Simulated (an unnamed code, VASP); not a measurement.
## GaP: VASP beside the unnamed code

The input INCAR:

```
SYSTEM = GaP
ALGO     = Normal         ! electronic algorithm
EDIFF    = 1E-7           ! SCF threshold, eV
EDIFFG   = -0.002         ! ionic threshold
ENCUT    = 450            ! plane-wave cutoff, eV
GGA      = CA             ! functional
GGA_COMPAT= .False.      
IBRION   = 2              ! ionic algorithm
ISIF     = 2              ! what is computed and relaxed
ISMEAR   = 0              ! smearing method
LASPH    = .True.         ! aspherical terms in the spheres
LCHARG   = .False.        ! write CHGCAR
LREAL    = .False.        ! projectors in reciprocal space
LWAVE    = .False.        ! write WAVECAR
NELM     = 120            ! most SCF steps
NELMIN   = 4            
NSW      = 60             ! ionic steps
PREC     = Accurate       ! precision mode
SIGMA    = 0.02           ! smearing width, eV
```

Contents of KPOINTS:

```
k-points
0
Gamma
  8 8 8
  0 0 0
```

POSCAR

```
GaP
1.0
    0.0212232290      2.6899724376      2.6687492086
    2.6899724376      0.0212232290      2.6687492086
    2.7111956666      2.7111956666      0.0000000000
Ga P
1 1
Direct
    0.0012058469      0.0012058469     -0.0012058469
    0.2487941531      0.2487941531      0.2512058469
```

Input for the unnamed code:

```yaml
crystal:
  lattice:
    - [0.021223229, 2.6899724376, 2.6687492086]
    - [2.6899724376, 0.021223229, 2.6687492086]
    - [2.7111956666, 2.7111956666, 0.0]
  atoms:
    - { symbol: Ga, position: [0.0012058469, 0.0012058469, -0.0012058469] }
    - { symbol: P, position: [0.2487941531, 0.2487941531, 0.2512058469] }
basis:
  ecutwfc: 420
kpoints:
  mp_grid: { grid: [8, 8, 8] }
hamiltonian:
  xc: lda
  pseudopotentials: { kind: paw, paw: { folder: soft_1 } }
scf:
  occupations: { method: gaussian, width: 0.02 }
output:
  forces: true
  stress: true
  eigenvalues: true
relax:
  adjacent_minimum: "off"
  f_tol: 0.002
  max_steps: 40
```

Change from the starting cell: strained cell.

Alike in both runs: task relaxation of the atoms; functional LDA; k mesh 8 × 8 × 8; occupations gaussian, width 0.02 eV; no spin polarisation.

|  | VASP | unnamed code |
| --- | --- | --- |
| version | VASP 6.6.1 | unnamed code |
| potentials or method | VASP PAW LDA potentials, release 64 (Ga_d, P), cutoff 450 eV | scalar-relativistic, plane waves, PAW |
| valence electrons in the cell | 18 | 18 |

```tsv
	VASP	unnamed code	unnamed code less VASP
gap on the k mesh at the Fermi level, each at its own relaxed structure (eV)	1.24	1.25	+0.002
```

The unnamed code warns that its potentials were made for another functional, while VASP's fit it. LDA's correlation is that of Perdew and Zunger in VASP and of Perdew and Wang (1992) in the unnamed code. The unnamed code's warnings: stress scf threshold loose.

Noted on VASP's run: the relaxation stopped at its first step, so nothing moved.

Run times:

- unnamed code: 2.9 s of wall time on 4 threads of an Intel Xeon Platinum 8375C (Ice Lake), started by `dft run input.yaml --threads 4 --pin off --max-ram 10240MiB --backend cpu --events-out ev --progress --plain --runs-dir out`.

Each run was timed once on a host shared with other jobs, which can slow it. The unnamed code's time covers its whole relaxation, of 2 steps. The unnamed code was a development build.
